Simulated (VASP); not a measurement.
NiO:

```
Ni O
1.0
     4.18400    2.09200    2.09200
     2.09200    4.18400    2.09200
     2.09200    2.09200    4.18400
Ni O
2 2
Direct
  0.00000 0.00000 0.00000
  0.50000 0.50000 0.50000
  0.28310 0.23570 0.26670
  0.74890 0.74870 0.75220
```

| Property | Result |
| --- | --- |
| Program | VASP 6.6.1 |
| Task | relaxation of the atoms |
| Functional | PBE |
| Potentials or basis | VASP PAW PBE potentials, release 64 (Ni, O) |
| Cutoff | 520 eV |
| k mesh | 3 × 3 × 3 |
| Occupations | fermi-dirac, width 0.1 eV |
| Spin | collinear spin, antiferromagnetic start |
| Starting moments | [1.7, -1.7, 0.0, 0.0] μB |
| Hubbard terms | Ni d U = 3.0 eV |

At the start: pressure 2.8 GPa; volume 9.16 Å³/atom.

Where does the relaxation end?

Over 9 steps the energy falls by 42.7 meV/atom at a fixed cell; space group Cm (No. 8, to 0.1 Å) before, Fm-3m (No. 225, to 0.1 Å); moment 0.00 μB per cell.

Step by step:
```csv
step,energy change (eV),largest force (eV/Å),pressure (GPa)
1,0.0000,1.8797,2.79
2,-0.1495,0.5722,1.08
3,-0.1624,0.3799,0.88
4,-0.1694,0.1060,0.80
5,-0.1694,0.0993,0.80
6,-0.1705,0.0478,0.79
7,-0.1708,0.0404,0.78
8,-0.1709,0.0130,0.78
9,-0.1709,0.0097,0.78
```

Final structure:
```xyz
4
Lattice="4.1840 2.0920 2.0920 2.0920 4.1840 2.0920 2.0920 2.0920 4.1840" Properties=species:S:1:pos:R:3 pbc="T T T"
Ni    2.1271    4.1950    2.1206
Ni    4.2194    4.1939    4.2123
O     2.1276    2.1015    2.1204
O     6.3106    6.2867    6.3041
```

Caveat: the k points lie up to 0.83 Å⁻¹ apart.

The PBE+U relaxation behind this (4 atoms in its input) took 9.8 min of wall time on one MPI rank of virtual AMD Turin. The command was `mpirun -np 1 vasp_std > vasp.out`. The host was shared with other jobs, which can slow a run.
